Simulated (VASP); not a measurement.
A run of VASP 6.6.1 is set up as follows.

File INCAR:

```
PREC     = Accurate       # precision mode
ENCUT    = 520            # plane-wave cutoff, eV
EDIFF    = 1E-6           # SCF threshold, eV
ISMEAR   = 0              # smearing method
SIGMA    = 0.1            # smearing width, eV
LREAL    = False          # projectors in reciprocal space
LASPH    = True           # aspherical terms in the spheres
NELM     = 60             # most SCF steps
ALGO     = Normal         # electronic algorithm
ISIF     = 2              # what is computed and relaxed
LWAVE    = False          # write WAVECAR
LCHARG   = True           # write CHGCAR
LDIPOL   = True         
IDIPOL   = 3            
DIPOL    = 0.5 0.5 0.494
GGA      = PE             # functional
LELF     = True           # ELF
LVHAR    = True         
LVACPOTAV= True         
NBANDS   = 11             # bands
```

File KPOINTS:

```
regular mesh
0
Gamma
  6 6 1
```

The input POSCAR:

```
BeB2
1.0
    3.0332404700      0.0000000000      0.0000000000
   -1.5166202400      2.6268633000      0.0000000000
    0.0000000000      0.0000000000     15.0000000000
Be B
1 2
Direct
    0.0000000000      0.0000000000      0.5191371600
    0.3333333300      0.6666666700      0.4808628400
    0.6666666700      0.3333333300      0.4808628400
```

Potentials or basis: VASP PAW PBE potentials, release 64 (Be, B).

The run is started by

```sh
$ cat potpaw_PBE.64/Be/POTCAR potpaw_PBE.64/B/POTCAR > POTCAR
$ mpirun -np 1 vasp_std > vasp.out
```

(1) Estimate the band gap on the k mesh.

(2) Estimate the largest force.

Results:

(1) zero (band 4 reaches -1.60 eV, above the bottom of band 5 at -1.66 eV).

(2) 0.051 eV/Å.

Caveat: the k points lie up to 0.40 Å⁻¹ apart.

The PBE single point behind this (3 atoms in its input) needed 8.1 s of wall time on one MPI rank of Intel Xeon 6975P-C (Granite Rapids). The host was shared with other jobs, which can slow a run.
